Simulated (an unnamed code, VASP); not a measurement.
**Ge5W in VASP and in the unnamed code**

The input INCAR:

```
PREC     = Accurate       # precision mode
ENCUT    = 520            # plane-wave cutoff, eV
EDIFF    = 1E-7           # SCF threshold, eV
ISMEAR   = 0              # smearing method
SIGMA    = 0.1            # smearing width, eV
LREAL    = F              # projectors in reciprocal space
LASPH    = T              # aspherical terms in the spheres
NELM     = 80             # most SCF steps
ALGO     = Normal         # electronic algorithm
ISIF     = 2              # what is computed and relaxed
LWAVE    = F              # write WAVECAR
LCHARG   = F              # write CHGCAR
GGA      = PE             # functional
NBANDS   = 51             # bands
```

File KPOINTS:

```
regular mesh
0
Gamma
  4 4 4
```

File POSCAR:

```
Ge5W
1.0
    4.5822478600      0.0000000000      0.0000000000
    0.0000000000      4.5822478600      0.0000000000
    0.0000000000      0.0000000000      5.6230075900
Ge W
5 1
Direct
    0.0000000000      0.0000000000      0.0000000000
    0.3152050100      0.0000000000      0.5000000000
    0.6847949900      0.0000000000      0.5000000000
    0.0000000000      0.3152050100      0.5000000000
    0.0000000000      0.6847949900      0.5000000000
    0.5000000000      0.5000000000      0.5000000000
```

Input for the unnamed code:

```yaml
crystal:
  lattice:
    - [4.58224786, 0.0, 0.0]
    - [0.0, 4.58224786, 0.0]
    - [0.0, 0.0, 5.62300759]
  atoms:
    - { symbol: Ge, position: [0.0, 0.0, 0.0] }
    - { symbol: Ge, position: [0.31520501, 0.0, 0.5] }
    - { symbol: Ge, position: [0.68479499, 0.0, 0.5] }
    - { symbol: Ge, position: [0.0, 0.31520501, 0.5] }
    - { symbol: Ge, position: [0.0, 0.68479499, 0.5] }
    - { symbol: W, position: [0.5, 0.5, 0.5] }
basis:
  ecutwfc: 420
kpoints:
  mp_grid: { grid: [4, 4, 4] }
hamiltonian:
  xc: pbe
scf:
  occupations: { method: gaussian, width: 0.1 }
  lower_state_search: "off"
output:
  forces: true
  stress: true
  eigenvalues: true
```

Alike in both runs: task single point; functional PBE; k mesh 4 × 4 × 4; occupations gaussian, width 0.1 eV; no spin polarisation.

|  | VASP | unnamed code |
| --- | --- | --- |
| version | VASP 6.6.1 | unnamed code |
| potentials or method | VASP PAW PBE potentials, release 64 (Ge_d, W_sv) | scalar-relativistic, plane waves, PAW |
| plane-wave cutoff (eV) | 520 | 420 |
| valence electrons in the cell | 84 | 84 |

The unnamed code gave:

- gap on the k mesh at the Fermi level (eV): none
- rms of the force components (eV/Å): 8.498

**Question.** What did VASP give for the same quantities?

**Answer.** gap on the k mesh at the Fermi level (eV): none; rms of the force components (eV/Å): 9.598.

Atom by atom the forces differ by 1.100 eV/Å (rms over components). A gap of «none» marks a metal or a gap that the smearing closes. The functional is the same, so the differences come from potentials, cutoffs and numerics.

Spin-orbit coupling is off throughout.

Cost of the runs:

|  | VASP | unnamed code |
| --- | --- | --- |
| wall time | not given | 6.1 s |
| run on | 1 core | 1 thread |
| processor | AMD EPYC 9R45 (Zen 5) | Intel Xeon at 2.7 GHz |
| launch command | `mpirun -np 1 vasp_std > vasp.out` | `dft run input.yaml --threads 1 --pin off --max-ram 2560MiB --backend cpu --events-out ev --progress --plain --runs-dir out` |

Each time is that of a single run on a host shared with other jobs, which can slow it. A time includes anything else that the run computed. The unnamed code was a development build. These times show the scale of the cost.
